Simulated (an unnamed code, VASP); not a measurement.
**Two plane-wave programs on Nb**

File INCAR:

```
SYSTEM = Nb
PREC = Accurate
ENCUT = 520
EDIFF = 1E-7
ISMEAR = 0
SIGMA = 0.15
LREAL = .FALSE.
LASPH = .TRUE.
NELM = 60
ALGO = Fast
ISIF = 2
LWAVE = .FALSE.
LCHARG = .TRUE.
GGA = PS
LELF = .TRUE.
LVHAR = .TRUE.
NBANDS = 12
```

KPOINTS

```
regular mesh
0
G
  20 20 20
  0 0 0
```

The input POSCAR:

```
Nb
1.0
    0.0000000000      2.1996000000      2.0304000000
    2.1996000000      0.0000000000      2.0304000000
    2.1996000000      2.1996000000      0.0000000000
Nb
1
Direct
    0.0000000000      0.0000000000      0.0000000000
```

Input for the unnamed code:

```yaml
crystal:
  lattice:
    - [0.0, 2.1996, 2.0304]
    - [2.1996, 0.0, 2.0304]
    - [2.1996, 2.1996, 0.0]
  atoms:
    - { symbol: Nb, position: [0.0, 0.0, 0.0] }
basis:
  ecutwfc: 420
kpoints:
  mp_grid: { grid: [20, 20, 20] }
hamiltonian:
  xc: pbesol
scf:
  occupations: { method: gaussian, width: 0.15 }
output:
  forces: true
  stress: true
  eigenvalues: true
```

Change from the starting cell: strain +0.040 along x and y, -0.040 along z, atoms carried along.

Alike in both runs: task single point; functional PBEsol; k mesh 20 × 20 × 20; occupations gaussian, width 0.15 eV; no spin polarisation.

```csv
,VASP,unnamed code
version,VASP 6.6.1,unnamed code
potentials or method,"VASP PAW PBE potentials, release 64 (Nb_sv)","scalar-relativistic, plane waves, PAW"
plane-wave cutoff (eV),520,420
valence electrons in the cell,13,13
```

|  | VASP | unnamed code | unnamed code less VASP |
| --- | --- | --- | --- |
| gap on the k mesh at the Fermi level (eV) | none | none | - |
| pressure (GPa) | -13.3 | -13.1 | +0.25 |
| traceless stress, the component that is largest in VASP (GPa) | -9.59 | -9.64 | -0.052 |

VASP's potentials were made for PBE, not for PBEsol. A gap of «none» marks a metal or a gap that the smearing closes.

How long it took:

- unnamed code: 3.9 s of wall time on 1 thread (processor not recorded), started by `dft run input.yaml --threads 1 --pin off --max-ram 1228MiB --backend cpu --events-out ev --progress --plain --runs-dir out`.

Each time is that of a single run on a host shared with other jobs, which can slow it. A time includes anything else that the run computed. The unnamed code was a development build. These times show the scale of the cost.
